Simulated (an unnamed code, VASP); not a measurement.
**Two plane-wave programs on Bi2Te3**

INCAR

```
SYSTEM = Bi2Te3
ALGO = Normal ; EDIFF = 1E-6
ENCUT = 500 ; GGA = PE
GGA_COMPAT = .False. ; ISIF = 2
ISMEAR = 0 ; KPAR = 8
LASPH = .True. ; LCHARG = .True.
LREAL = .False. ; LVHAR = .True.
LWAVE = .False. ; NBANDS = 32
NELM = 120 ; PREC = Accurate
SIGMA = 0.05
```

KPOINTS

```
k-points
0
Gamma
  8 8 8
  0 0 0
```

File POSCAR:

```
Bi2Te3
1.0
    2.2248063976      1.2588027211     10.6494745158
   -2.2248063976      1.2588027211     10.6494745158
    0.0000000000     -2.5176054422     10.6494745158
Bi Te
2 3
Direct
    0.3976135335      0.3976135335      0.3976135335
    0.6023864665      0.6023864665      0.6023864665
    0.0000000000      0.0000000000      0.0000000000
    0.2152308500      0.2152308500      0.2152308500
    0.7847691500      0.7847691500      0.7847691500
```

Input for the unnamed code:

```yaml
crystal:
  lattice:
    - [2.2248063976, 1.2588027211, 10.6494745158]
    - [-2.2248063976, 1.2588027211, 10.6494745158]
    - [0.0, -2.5176054422, 10.6494745158]
  atoms:
    - { symbol: Bi, position: [0.3976135335, 0.3976135335, 0.3976135335] }
    - { symbol: Bi, position: [0.6023864665, 0.6023864665, 0.6023864665] }
    - { symbol: Te, position: [0.0, 0.0, 0.0] }
    - { symbol: Te, position: [0.21523085, 0.21523085, 0.21523085] }
    - { symbol: Te, position: [0.78476915, 0.78476915, 0.78476915] }
basis:
  ecutwfc: 420
  ecutrho_ratio: 4
kpoints:
  mp_grid: { grid: [8, 8, 8] }
hamiltonian:
  xc: pbe
scf:
  occupations: { method: gaussian, width: 0.05 }
output:
  forces: true
  stress: true
  eigenvalues: true
```

Change from the starting cell: strain e2 = -0.02, atoms carried along.

Alike in both runs: task single point; functional PBE; k mesh 8 × 8 × 8; occupations gaussian, width 0.05 eV; no spin polarisation.

|  | VASP | unnamed code |
| --- | --- | --- |
| version | VASP 6.6.1 | unnamed code |
| potentials or method | VASP PAW PBE potentials, release 64 (Bi_d, Te) | scalar-relativistic, plane waves, PAW |
| plane-wave cutoff (eV) | 500 | 420 |
| valence electrons in the cell | 48 | 78 |

VASP gave:

* gap on the k mesh at the Fermi level (eV): 0.51
* least direct gap on the mesh (eV): 0.51
* pressure (GPa): 0.9
* traceless stress, the component that is largest in VASP (GPa): 0.71
* rms of the force components (eV/Å): 0.060

Question: Which values does the unnamed code return?

Answer: gap on the k mesh at the Fermi level (eV): 0.52; least direct gap on the mesh (eV): 0.52; pressure (GPa): 0.9; traceless stress, the component that is largest in VASP (GPa): 0.71; rms of the force components (eV/Å): 0.056.

Atom by atom the forces differ by 0.005 eV/Å (rms over components). With one functional, cell and mesh, what is left measures potentials, basis and numerics. VASP's potentials hold 48 valence electrons a cell and the unnamed code's 78, so a difference there can come from the potentials and not from the codes.

Spin-orbit coupling is off throughout.

Time and hardware:

|  | unnamed code | VASP |
| --- | --- | --- |
| wall time | 15 s | not given |
| run on | 4 threads | 8 cores (one MPI rank each) |
| processor | Arm Neoverse V2 | Intel Xeon Platinum 8275CL (Skylake/Cascade Lake) |
| launch command | `dft run input.yaml --threads 4 --pin off --max-ram 7168MiB --backend cpu --events-out ev --progress --plain --runs-dir out` | `mpirun -np 8 vasp_std > vasp.out` |

Each run was timed once on a shared host, so it is rough. A run may also have computed things that aren't shown. The unnamed code was a development build. These times show the scale of the cost.
